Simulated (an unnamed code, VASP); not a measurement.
# LiWS3 in VASP and in the unnamed code

The input INCAR:

```
SYSTEM = LiWS3
ALGO     = Normal         ! electronic algorithm
EDIFF    = 1E-6           ! SCF threshold, eV
EDIFFG   = -0.04          ! ionic threshold
ENCUT    = 600            ! plane-wave cutoff, eV
GGA      = PE             ! functional
IBRION   = 2              ! ionic algorithm
ISIF     = 3              ! what is computed and relaxed
ISMEAR   = 0              ! smearing method
LASPH    = .TRUE.         ! aspherical terms in the spheres
LCHARG   = .FALSE.        ! write CHGCAR
LREAL    = .FALSE.        ! projectors in reciprocal space
LWAVE    = .FALSE.        ! write WAVECAR
NELM     = 60             ! most SCF steps
NSW      = 90             ! ionic steps
PREC     = Accurate       ! precision mode
SIGMA    = 0.1            ! smearing width, eV
```

KPOINTS

```
k-points
0
G
  6 6 4
  0 0 0
```

File POSCAR:

```
LiWS3
1.0
    3.7973117100      0.0000000000      0.0000000000
   -1.8986558600      3.2885684100      0.0000000000
    0.0000000000      0.0000000000      4.8975068300
Li W S
1 1 3
Direct
    0.0000000000      0.0000000000      0.5000000000
    0.0000000000      0.0000000000      0.0000000000
    0.5000000000      0.0000000000      0.5000000000
    0.0000000000      0.5000000000      0.5000000000
    0.5000000000      0.5000000000      0.5000000000
```

Input for the unnamed code:

```yaml
crystal:
  lattice:
    - [3.79731171, 0.0, 0.0]
    - [-1.89865586, 3.28856841, 0.0]
    - [0.0, 0.0, 4.89750683]
  atoms:
    - { symbol: Li, position: [0.0, 0.0, 0.5] }
    - { symbol: W, position: [0.0, 0.0, 0.0] }
    - { symbol: S, position: [0.5, 0.0, 0.5] }
    - { symbol: S, position: [0.0, 0.5, 0.5] }
    - { symbol: S, position: [0.5, 0.5, 0.5] }
basis:
  ecutwfc: 420
kpoints:
  mp_grid: { grid: [6, 6, 4] }
hamiltonian:
  xc: pbe
scf:
  occupations: { method: gaussian, width: 0.1 }
  lower_state_search: "off"
output:
  forces: true
  stress: true
  eigenvalues: true
relax:
  adjacent_minimum: "off"
  f_tol: 0.04
  max_steps: 70
  cell: { stress_tol: 0.4 }
```

Alike in both runs: task relaxation of cell and atoms; functional PBE; k mesh 6 × 6 × 4; occupations gaussian, width 0.1 eV; no spin polarisation.

```csv
,VASP,unnamed code
version,VASP 6.6.1,unnamed code
potentials or method,"VASP PAW PBE potentials, release 64 (Li_sv, W_sv, S), cutoff 600 eV","scalar-relativistic, plane waves, PAW"
valence electrons in the cell,35,35
```

The unnamed code gave:

* gap on the k mesh at the Fermi level, each at its own relaxed structure (eV): none
* relaxed volume (Å³/atom): 19.07
* relaxed length of the cell vector where the two differ most in proportion (Å): 4.979

What did VASP give for the same quantities?

gap on the k mesh at the Fermi level, each at its own relaxed structure (eV): none; relaxed volume (Å³/atom): 18.78; relaxed length of the cell vector where the two differ most in proportion (Å): 4.935.

A gap of «none» marks a metal or a gap that the smearing closes.

Neither program's run includes spin-orbit coupling. Noted on VASP's run: the cutoff is under 1.25 times that of the potentials, so the pressure is a little rough; the volume moved by over 15 %.

Run times:

|  | VASP | unnamed code |
| --- | --- | --- |
| wall time | not given | 31 s |
| run on | 1 core | 1 thread |
| processor | Intel Xeon Platinum 8259CL (Skylake/Cascade Lake) | Intel Xeon Platinum 8375C (Ice Lake) |
| launch command | `mpirun -np 1 vasp_std > vasp.out` | `dft run input.yaml --threads 1 --pin off --max-ram 2048MiB --backend cpu --events-out ev --progress --plain --runs-dir out` |

Each run was timed once on a shared host, so it is rough. The unnamed code's time covers its whole relaxation, of 13 steps. The unnamed code was a development build. These times show the scale of the cost.
